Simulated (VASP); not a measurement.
# ZrS2 in VASP: a series of runs

The runs below take ZrS2 through single point, with PBEsol.

Program: VASP 6.6.1. These are calculated values, not measurements. Logs are shortened: lines on timing, memory, paths and dates and some standing lists are left out, and cuts for length are marked.

### 1 The cell of the first run

Symmetry: P-3m1, No. 164, trigonal system. The conventional cell has a = 3.667 Å, b = 3.667 Å, c = 6.001 Å, α = 90.00°, β = 90.00°, γ = 120.00°. Within 3.4 Å of Zr (site symmetry -3m) lie 6 S at 2.55 Å. Within 3.4 Å of S (site symmetry 3m) lie 3 Zr at 2.55 Å.

### 2 Single point, PBEsol

Input file INCAR:

```
SYSTEM = ZrS2
ALGO = Normal ; EDIFF = 1E-6
ENCUT = 500 ; GGA = PS
GGA_COMPAT = .FALSE. ; ISIF = 2
ISMEAR = -1 ; LASPH = .TRUE.
LCHARG = .FALSE. ; LREAL = .FALSE.
LWAVE = .FALSE. ; NBANDS = 19
NELM = 120 ; PREC = Accurate
SIGMA = 0.05
```

Input file KPOINTS:

```
k-points
0
G
  8 8 5
  0 0 0
```

Input file POSCAR:

```
ZrS2
1.0
    3.6666074238      0.0000000000      0.0000000000
   -1.8333037119      3.1753751747      0.0000000000
    0.0000000000      0.0000000000      6.0005316473
Zr S
1 2
Direct
    0.0000000000      0.0000000000      0.0000000000
    0.3333333333      0.6666666667      0.2379099700
    0.6666666667      0.3333333333      0.7620900300
```

Potentials or basis: VASP PAW PBE potentials, release 64 (Zr_sv, S).

The run is started by

```sh
$ cat potpaw_PBE.64/Zr_sv/POTCAR potpaw_PBE.64/S/POTCAR > POTCAR
$ mpirun -np 1 vasp_std > vasp.out
```

OUTCAR:

```text
SYSTEM = ZrS2
   EDIFF = 1E-6
   ENCUT = 500
   GGA = PS
   ISIF = 2
   ISMEAR = -1
   LASPH = .TRUE.
   LREAL = .FALSE.
   NELM = 120
   PREC = Accurate

 ion  position               nearest neighbor table
   1  0.000  0.000  0.000-   2 2.55   3 2.55   2 2.55   3 2.55   3 2.55   2 2.55
   2  0.333  0.667  0.238-   1 2.55   1 2.55   1 2.55
   3  0.667  0.333  0.762-   1 2.55   1 2.55   1 2.55

  LATTYP: Found a hexagonal cell.
 ALAT       =     3.6666074238
 C/A-ratio  =     1.6365350728

  Lattice vectors:

 A1 = (   3.6666074238,   0.0000000000,   0.0000000000)
 A2 = (  -1.8333037119,   3.1753751747,   0.0000000000)
 A3 = (   0.0000000000,   0.0000000000,   6.0005316473)

Analysis of symmetry for initial positions (statically):
=====================================================================
 Subroutine PRICEL returns:
 Original cell was already a primitive cell.

 Routine SETGRP: Setting up the symmetry group for a
 hexagonal supercell.

 Subroutine GETGRP returns: Found 12 space group operations
 (whereof 12 operations were pure point group operations)
 out of a pool of 24 trial point group operations.

The static configuration has the point symmetry D_3d.

Analysis of symmetry for dynamics (positions and initial velocities):
=====================================================================
 Subroutine PRICEL returns:
 Original cell was already a primitive cell.

 Routine SETGRP: Setting up the symmetry group for a
 hexagonal supercell.

 Subroutine GETGRP returns: Found 12 space group operations
 (whereof 12 operations were pure point group operations)
 out of a pool of 24 trial point group operations.

The dynamic configuration has the point symmetry D_3d.

 Subroutine INISYM returns: Found 12 space group operations
 (whereof 12 operations are pure point group operations),
 and found     1 'primitive' translations

----------------------------------------------------------------------------------------

                                     Primitive cell

  volume of cell :      69.8633

  direct lattice vectors                    reciprocal lattice vectors
     3.666607424  0.000000000  0.000000000     0.272731679  0.157461708  0.000000000
    -1.833303712  3.175375175  0.000000000     0.000000000  0.314923417  0.000000000
     0.000000000  0.000000000  6.000531647     0.000000000  0.000000000  0.166651900

  length of vectors
     3.666607424  3.666607424  6.000531647     0.314923417  0.314923417  0.166651900

  position of ions in fractional coordinates (direct lattice)
     0.000000000  0.000000000  0.000000000
     0.333333333  0.666666667  0.237909970
[... 81 lines left out ...]
   EDIFFG = 0.1E-04   stopping-criterion for IOM
   NSW    =      0    number of steps for IOM
   IBRION =     -1    ionic relax: 0-MD 1-quasi-New 2-CG
   NFREE  =      0    steps in history (QN), initial steepest desc. (CG)
   ISIF   =      2    stress and relaxation
   ISYM   =      2    0-nonsym 1-usesym 2-fastsym
   POTIM  = 0.5000    time-step for ionic-motion
   TEBEG  =    0.0;   TEEND  =   0.0 temperature during run
   PSTRESS=    0.0 pullay stress
   NELECT =      24.0000    total number of electrons
   NUPDOWN=      -1.0000    fix difference up-down
   EMIN   =  10.00;   EMAX   =-10.00  energy-range for DOS
   EFERMI =   0.00;   METHOD = LEGACY
   ISMEAR =    -1;   SIGMA  =   0.05  broadening in eV -4-tet -1-fermi 0-gaus
   EFERMI_NEDOS =   21; number of points for ismear=-14 and -15
   IALGO  =     38    algorithm
   IMIX   =      4    mixing-type and parameters
     AMIX     =   0.40;   BMIX     =  1.00
     AMIX_MAG =   1.60;   BMIX_MAG =  1.00
  volume/ion in A,a.u.               =      23.29       157.15
  Fermi-wavevector in a.u.,A,eV,Ry     =   1.146557  2.166678 17.886112  1.314592
  Thomas-Fermi vector in A             =   2.283240
   LORBIT       =      0    0 simple, 1 ext, 2 COOP (PROOUT), +10 PAW based schemes
   GGA     = PS    functional components
   LHFCALC =     F    Hartree Fock is set to
   AEXX    =    0.0000 exact exchange contribution
   IVDW    =     0    specifies the selected vdW correction
   LEPSILON=     F    determine dielectric tensor
   LRPA    =     F    only Hartree local field effects (RPA)
 non-spin polarized calculation
  energy-cutoff  :      500.00
  volume of cell :       69.86
 maximum number of plane-waves:      1798
 NGX is ok and might be reduce to    28
   NGX = 13   NGY = 13   NGZ = 21

 number of electron      24.0000001 magnetization

 Free energy of the ion-electron system (eV)
  ---------------------------------------------------
  ext. energy  EPLUGINS =         0.00000000
  ---------------------------------------------------
  free energy    TOTEN  =       -22.54933925 eV

  energy without entropy =      -22.54933590  energy(sigma->0) =      -22.54933758

 E-fermi :   4.7321     XC(G=0):  -9.6042

 val. band max:        4.2476156667   @ k =   0.1250   0.0000   0.0000
 cond. band min:       5.2216790892   @ k =   0.5000   0.0000   0.4000
 fundamental gap:      0.9740634225
 Fermi energy:         4.7321134772

 k-point     1 :       0.0000    0.0000    0.0000
  band No.  band energies     occupation
      1     -44.5529      2.00000
      2     -22.6653      2.00000
      3     -22.5044      2.00000
      4     -22.5044      2.00000
      5      -8.4114      2.00000
      6      -6.9331      2.00000
[... 505 lines left out ...]
      6      -7.1372      2.00000
[... 11 lines left out ...]
     18      12.0917      0.00000
     19      12.8438      0.00000

 [... further k-points ...]

------------------------ aborting loop because EDIFF is reached ----------------------------------------

  FORCE on cell =-STRESS in cart. coord.  units (eV):
  Direction    XX          YY          ZZ          XY          YZ          ZX
  --------------------------------------------------------------------------------------
  -------------------------------------------------------------------------------------
  Total       -0.5250025     -0.5250025      0.1208579      0.0000000     -0.0000000     -0.0000000
  in kB      -12.0398959    -12.0398959      2.7716369      0.0000000     -0.0000000     -0.0000000
  external PRESSURE =      -7.1027183 kB  Pullay stress =       0.0000000 kB

 VOLUME and BASIS-vectors are now :
 -----------------------------------------------------------------------------
  energy-cutoff  :      500.00
  volume of cell :       69.86
      direct lattice vectors                 reciprocal lattice vectors
     3.666607424  0.000000000  0.000000000     0.272731679  0.157461708  0.000000000
    -1.833303712  3.175375175  0.000000000     0.000000000  0.314923417  0.000000000
     0.000000000  0.000000000  6.000531647     0.000000000  0.000000000  0.166651900

 POSITION                                       TOTAL-FORCE (eV/Angst)
 -----------------------------------------------------------------------------------
      0.00000      0.00000      0.00000         0.000000      0.000000      0.000000
     -0.00000      2.11692      1.42759         0.000000      0.000000      0.099477
      1.83330      1.05846      4.57295        -0.000000      0.000000     -0.099477
 -----------------------------------------------------------------------------------
    total drift:                                0.000000      0.000000     -0.000000

  FREE ENERGIE OF THE ION-ELECTRON SYSTEM (eV)
  ---------------------------------------------------
  free  energy   TOTEN  =       -22.5493392528 eV

  energy  without entropy=      -22.5493358988  energy(sigma->0) =      -22.54933758
```

OSZICAR:

```text
N       E                     dE             d eps       ncg     rms          rms(c)
DAV:   1     0.163820549771E+03    0.16382E+03   -0.11742E+04  1520   0.113E+03
DAV:   2    -0.144827349060E+02   -0.17830E+03   -0.17371E+03  1937   0.274E+02
DAV:   3    -0.243284916781E+02   -0.98458E+01   -0.97855E+01  2551   0.583E+01
DAV:   4    -0.245563932764E+02   -0.22790E+00   -0.22747E+00  2131   0.786E+00
DAV:   5    -0.245617073727E+02   -0.53141E-02   -0.53128E-02  2263   0.108E+00    0.167E+01
DAV:   6    -0.226303669619E+02    0.19313E+01   -0.55420E+00  1693   0.134E+01    0.774E+00
DAV:   7    -0.225510489488E+02    0.79318E-01   -0.53525E-01  2069   0.396E+00    0.356E+00
DAV:   8    -0.225499625459E+02    0.10864E-02   -0.74974E-02  1870   0.161E+00    0.663E-01
DAV:   9    -0.225492415859E+02    0.72096E-03   -0.87804E-03  1847   0.590E-01    0.451E-01
DAV:  10    -0.225494571973E+02   -0.21561E-03   -0.28144E-03  1769   0.358E-01    0.286E-01
DAV:  11    -0.225493210125E+02    0.13618E-03   -0.48035E-04  1733   0.145E-01    0.501E-02
DAV:  12    -0.225493431691E+02   -0.22157E-04   -0.96711E-05  1691   0.507E-02    0.365E-02
DAV:  13    -0.225493393140E+02    0.38551E-05   -0.87955E-06  1950   0.151E-02    0.113E-02
DAV:  14    -0.225493392528E+02    0.61254E-07   -0.10323E-06  1277   0.472E-03
   1 F= -.22549339E+02 E0= -.22549338E+02  d E =-.335394E-05
```

stdout:

```text
POSCAR found type information on POSCAR ZrS
 POSCAR found :  2 types and       3 ions
 scaLAPACK will be used
 -----------------------------------------------------------------------------
|                                                                             |
|                                                                             |
|     You enforced a specific xc type in the INCAR file but a different       |
|     I HOPE YOU KNOW WHAT YOU ARE DOING!                                     |
|                                                                             |
 -----------------------------------------------------------------------------

 LDA part: xc-table for (Slater+PW92), standard interpolation
 POSCAR, INCAR and KPOINTS ok, starting setup
 FFT: planning ... GRIDC
 FFT: planning ... GRID_SOFT
 FFT: planning ... GRID
 WAVECAR not read
 entering main loop
```

It took 31 s on 1 thread of Intel Xeon Platinum 8488C (Sapphire Rapids), shared host; peak memory 0.21 GiB.

Results:

```
Free energy            : -22.5493 eV
Pressure               : -0.7 GPa
Largest force          : 0.099 eV/Å
Band gap on the k mesh : 0.97 eV (least direct gap 1.60 eV)
```

Forces on the atoms (eV/Å):
```
Zr   0.000  0.000  0.000
S    0.000  0.000  0.099
S    0.000  0.000 -0.099
```

Stress tensor (GPa, compression positive):
```
-1.20  0.00  0.00
 0.00 -1.20  0.00
 0.00  0.00  0.28
```

Caveat: the PAW data sets were made with another functional, which shifts forces and pressure a little; this functional lacks dispersion, which binds layers or chains, so the pressure and a relaxed spacing across them are unreliable. A k mesh can miss the band edges.

### 3 Single point, PBEsol

This run uses another cell than the first one, of 24.71 Å³/atom.

Input file INCAR:

```
SYSTEM = ZrS2
  PREC = Accurate
  ENCUT = 500
  EDIFF = 1E-6
  ISMEAR = -1
  SIGMA = 0.05
  LREAL = .FALSE.
  LASPH = .TRUE.
  NELM = 120
  ALGO = Normal
  ISIF = 2
  LWAVE = .FALSE.
  LCHARG = .FALSE.
  GGA = PS
  NBANDS = 19
  GGA_COMPAT = .FALSE.
```

Input file KPOINTS:

```
Automatic mesh
0
G
  8 8 5
  0 0 0
```

Input file POSCAR:

```
ZrS2
1.0
    3.7399589434      0.0000000000      0.0000000000
   -1.8699794717      3.2388994541      0.0000000000
    0.0000000000      0.0000000000      6.1205739819
Zr S
1 2
Direct
    0.0000000000      0.0000000000      0.0000000000
    0.3333333333      0.6666666667      0.2379099700
    0.6666666667      0.3333333333      0.7620900300
```

Potentials or basis: VASP PAW PBE potentials, release 64 (Zr_sv, S).

The run is started by

```sh
$ cat potpaw_PBE.64/Zr_sv/POTCAR potpaw_PBE.64/S/POTCAR > POTCAR
$ mpirun -np 1 vasp_std > vasp.out
```

Run time: 35 s. Hardware: 1 thread of Intel Xeon Platinum 8488C (Sapphire Rapids), shared host; peak memory 0.21 GiB.

Results (log left out):

```
Free energy            : -22.4646 eV
Pressure               : -5.5 GPa
Largest force          : 0.554 eV/Å
Band gap on the k mesh : 1.01 eV (least direct gap 1.56 eV)
```

Forces in eV/Å, atoms in the order of the input:
```
Zr   0.000  0.000  0.000
S    0.000  0.000 -0.554
S    0.000  0.000  0.554
```

Stress tensor (GPa, compression positive):
```
-6.29  0.00  0.00
 0.00 -6.29  0.00
 0.00  0.00 -3.94
```

Levels at points of the mesh, in eV from the valence-band top:
```csv
k point,band 8,band 9,band 10,band 11,band 12,band 13,band 14,band 15,band 16,band 17
"(0.00, 0.00, 0.00)",-2.65,-2.65,-0.09,-0.09,-0.04,1.53,1.53,2.32,4.84,4.84
"(0.50, 0.00, 0.00)",-2.51,-2.35,-2.26,-1.60,-1.14,1.13,3.08,3.32,5.46,5.69
```

Caveat: the cell stands under tension; the PAW data sets were made with another functional, which shifts forces and pressure a little; this functional lacks dispersion, which binds layers or chains, so the pressure and a relaxed spacing across them are unreliable.

### 4 Single point, PBEsol (atoms moved at random)

Input file INCAR:

```
SYSTEM = ZrS2
PREC = Accurate ; ENCUT = 500
EDIFF = 1E-6 ; ISMEAR = -1
SIGMA = 0.05 ; LREAL = .False.
LASPH = .True. ; NELM = 120
ALGO = Normal ; ISIF = 2
LWAVE = .False. ; LCHARG = .False.
GGA = PS ; NBANDS = 19
GGA_COMPAT = .False.
```

Input file KPOINTS:

```
regular mesh
0
Gamma
  8 8 5
  0 0 0
```

Input file POSCAR:

```
ZrS2
1.0
    3.6913825498      0.0000000000      0.0000000000
   -1.8456912749      3.1968310632      0.0000000000
    0.0000000000      0.0000000000      6.0410770100
Zr S
1 2
Direct
    0.0023340000      0.0014690000      0.0006530000
    0.3271430000      0.6681840000      0.2436080000
    0.6722730000      0.3466260000      0.7550410000
```

The run is started by

```sh
$ cat potpaw_PBE.64/Zr_sv/POTCAR potpaw_PBE.64/S/POTCAR > POTCAR
$ mpirun -np 1 vasp_std > vasp.out
```

Run time: 1.9 min. Hardware: 1 thread of Intel Xeon Platinum 8488C (Sapphire Rapids), shared host; peak memory 0.32 GiB.

Results (log left out):

| Property | Result |
| --- | --- |
| Free energy | -22.5054 eV |
| Pressure | -4.3 GPa |
| Largest force | 0.596 eV/Å |
| Band gap on the k mesh | 0.88 eV (least direct gap 1.55 eV) |

Forces on the atoms (eV/Å):
```
Zr  -0.041  0.043 -0.101
S    0.091  0.094 -0.477
S   -0.050 -0.138  0.578
```

Stress tensor (GPa, compression positive):
```
-4.78 -0.14  0.46
-0.14 -4.38  0.76
 0.46  0.76 -3.85
```

Levels at points of the mesh, in eV from the valence-band top:
| k point | band 9 | band 10 | band 11 | band 12 | band 13 | band 14 | band 15 | band 16 |
| --- | --- | --- | --- | --- | --- | --- | --- | --- |
| (0.00, 0.00, 0.00) | -2.61 | -0.07 | -0.05 | -0.01 | 1.54 | 1.59 | 2.24 | 4.74 |
| (0.50, 0.00, 0.00) | -2.44 | -2.39 | -1.69 | -1.13 | 1.08 | 3.22 | 3.52 | 5.57 |
| (0.00, 0.50, 0.00) | -2.36 | -2.32 | -1.77 | -1.14 | 1.03 | 3.21 | 3.50 | 5.51 |
| (0.50, 0.50, 0.00) | -2.40 | -2.34 | -1.73 | -1.13 | 1.05 | 3.22 | 3.51 | 5.55 |

Caveat: the cell differs from its parent crystal (atoms moved at random); the cell stands under tension; the PAW data sets were made with another functional, which shifts forces and pressure a little. A k mesh can miss the band edges.

### 5 Summary

| cell | gap on the mesh (eV) | pressure (GPa) | largest force (eV/Å) |
| --- | --- | --- | --- |
| a = 3.667, b = 3.667, c = 6.001 Å, angles 90.0, 90.0, 120.0°, 3 atoms, atomic positions A | 0.97 | -0.7 | 0.10 |
| a = 3.740, b = 3.740, c = 6.121 Å, angles 90.0, 90.0, 120.0°, 3 atoms, atomic positions A | 1.01 | -5.5 | 0.55 |
| a = 3.691, b = 3.691, c = 6.041 Å, angles 90.0, 90.0, 120.0°, 3 atoms, atomic positions B | 0.88 | -4.3 | 0.60 |

Alike in all rows: task single point; level PBEsol; potentials or basis VASP PAW PBE potentials, release 64 (Zr_sv, S); no spin polarisation; k mesh 8 × 8 × 5; cutoff (eV) 500; smearing fermi-dirac 0.05 eV.

Caveats: the PAW data sets were made with another functional, which shifts forces and pressure a little; this functional lacks dispersion, which binds layers or chains, so the pressure and a relaxed spacing across them are unreliable (at least some runs); the cell stands under tension (at least some runs).

Absolute energies hang on the potentials; compare differences alone.
